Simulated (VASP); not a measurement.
## Ho2BN3: relaxation of cell and atoms with PBE

Crystal: Ho2BN3.

```
CELL_PARAMETERS angstrom
5.71512 0.00000 0.00000
-2.85756 4.94944 0.00000
0.00000 0.00000 4.09635
ATOMIC_POSITIONS crystal
Ho 0.33333 0.66667 0.54897
Ho 0.66667 0.33333 0.54897
B 0.00000 0.00000 0.73805
N 0.00000 0.00000 0.41822
N 0.33333 0.66667 0.04769
N 0.66667 0.33333 0.04769
```

The cell was generated, and may not be a known phase.

```
Program                : VASP 6.6.1
Task                   : relaxation of cell and atoms
Functional             : PBE
Potentials or basis    : VASP PAW PBE potentials, release 64 (Ho_3, B, N), 4f in core
Cutoff                 : 600 eV
k mesh                 : 12 × 12 × 10
Occupations            : gaussian, width 0.1 eV
Spin                   : no spin polarisation
Dipole correction      : no
Further INCAR settings : ALGO = Normal; EDIFF = 1e-07; IBRION = 2; EDIFFG = -0.01; NSW = 100; ISIF = 3
```

```
Relaxed volume                        : 19.60 Å³/atom
Relaxed cell                          : a = 5.762 Å, b = 5.762 Å, c = 4.089 Å, α = 90.00°, β = 90.00°, γ = 120.00°
Space group after relaxing (to 0.1 Å) : P6mm (No. 183)
Energy gained by relaxing             : 0.3 meV/atom
Ionic steps                           : 13
Pressure after relaxing               : 0.0 GPa
Largest force after relaxing          : 0.009 eV/Å
Band gap on the k mesh                : zero (bands 18 and 19 overlap by 2.02 eV)
```

Forces in eV/Å, atoms in the order of the input:
```
Ho   0.000  0.000  0.007
Ho   0.000  0.000  0.007
B    0.000  0.000 -0.002
N    0.000  0.000  0.007
N    0.000  0.000 -0.009
N    0.000  0.000 -0.009
```

Step by step:
| step | energy change (eV) | largest force (eV/Å) | pressure (GPa) | volume (Å³) |
| --- | --- | --- | --- | --- |
| 1 | 0.0000 | 0.0387 | 0.09 | 115.87 |
| 2 | -0.0005 | 0.0611 | 0.16 | 116.06 |
| 3 | -0.0005 | 0.1034 | 0.18 | 116.14 |
| 4 | -0.0008 | 0.0441 | 0.25 | 116.29 |
| 5 | -0.0009 | 0.0628 | 0.32 | 116.54 |
| 6 | -0.0011 | 0.0548 | 0.29 | 116.70 |
| 7 | -0.0014 | 0.0289 | 0.16 | 117.16 |
| 8 | -0.0014 | 0.0273 | -0.11 | 118.08 |
| 9 | -0.0015 | 0.0122 | 0.04 | 117.60 |
| 10 | -0.0015 | 0.0124 | 0.01 | 117.67 |
| 11 | -0.0015 | 0.0123 | 0.00 | 117.64 |
| 12 | -0.0015 | 0.0123 | 0.02 | 117.62 |
| 13 | -0.0015 | 0.0088 | 0.01 | 117.60 |

Final structure:
```
Ho B N
1.0
     5.76243    0.00000    0.00000
    -2.88122    4.99041    0.00000
     0.00000    0.00000    4.08946
Ho B N
2 1 3
Cartesian
  0.0000 3.3269 2.2444
  2.8812 1.6635 2.2444
  0.0000 0.0000 3.0198
  0.0000 0.0000 1.7082
  0.0000 3.3269 0.1959
  2.8812 1.6635 0.1959
```

Levels at points of the mesh, in eV from the Fermi level:
```tsv
k point	band 14	band 15	band 16	band 17	band 18	band 19	band 20	band 21	band 22
(0.00, 0.00, 0.00)	-1.29	-1.29	0.08	0.08	0.48	0.98	1.14	2.37	2.37
(0.50, 0.00, 0.00)	-1.18	-0.42	-0.27	0.14	0.69	0.91	1.04	1.36	1.58
(0.00, 0.00, 0.50)	-3.00	-2.63	-2.63	-1.44	-1.44	-1.11	1.39	2.16	2.16
(0.50, 0.00, 0.50)	-2.89	-2.86	-2.15	-1.64	-1.08	0.30	0.67	1.32	1.56
```

It took 54 min on 1 thread of Intel(R) Xeon(R) Platinum 8488C (Sapphire Rapids), on a shared host, peak memory 0.56 GiB.

Caveat: spin-orbit coupling is left out, which moves the levels of the heavy elements; the 4f electrons are frozen in the core, so they carry no moment and show no levels; the run has no spin polarisation. With open d or f shells a metallic result of PBE can be an artefact of self-interaction; +U or a hybrid may open a gap.
